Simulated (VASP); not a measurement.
A run of VASP 6.6.1:

INCAR

```
SYSTEM = AlGaBi2
  PREC = Accurate
  ENCUT = 500
  EDIFF = 1E-6
  ISMEAR = -1
  SIGMA = 0.02
  LREAL = .FALSE.
  LASPH = .TRUE.
  NELM = 120
  ALGO = Normal
  ISIF = 2
  LWAVE = .FALSE.
  LCHARG = .FALSE.
  GGA = PE
  NBANDS = 31
  ISYM = 0
  GGA_COMPAT = .FALSE.
```

The input KPOINTS:

```
Automatic mesh
0
G
  4 4 4
  0 0 0
```

Contents of POSCAR:

```
AlGaBi2
1.0
    4.5130459428      0.0000000000      0.0000000000
    0.0000000000      4.5130459428      0.0000000000
    0.0000000000      0.0000000000      6.3353472019
Al Bi Ga
1 2 1
Direct
    0.0000000000      0.0000000000      0.0000000000
    0.0000000000      0.5000000000      0.2504188114
    0.5000000000      0.0000000000      0.7495811886
    0.5000000000      0.5000000000      0.5000000000
```

Potentials or basis: VASP PAW PBE potentials, release 64 (Al, Bi_d, Ga_d).

Run with:

```sh
$ cat potpaw_PBE.64/Al/POTCAR potpaw_PBE.64/Bi_d/POTCAR potpaw_PBE.64/Ga_d/POTCAR > POTCAR
$ mpirun -np 1 vasp_std > vasp.out
```

Hardware: 1 thread of Intel Xeon 8481C (shared host).

Problem. Estimate the wall time of this run.

Solution. Run time: 2.1 min on 1 thread of Intel Xeon 8481C, on a shared host, peak memory 0.31 GiB. Counts: scf iterations 13, k points 36.
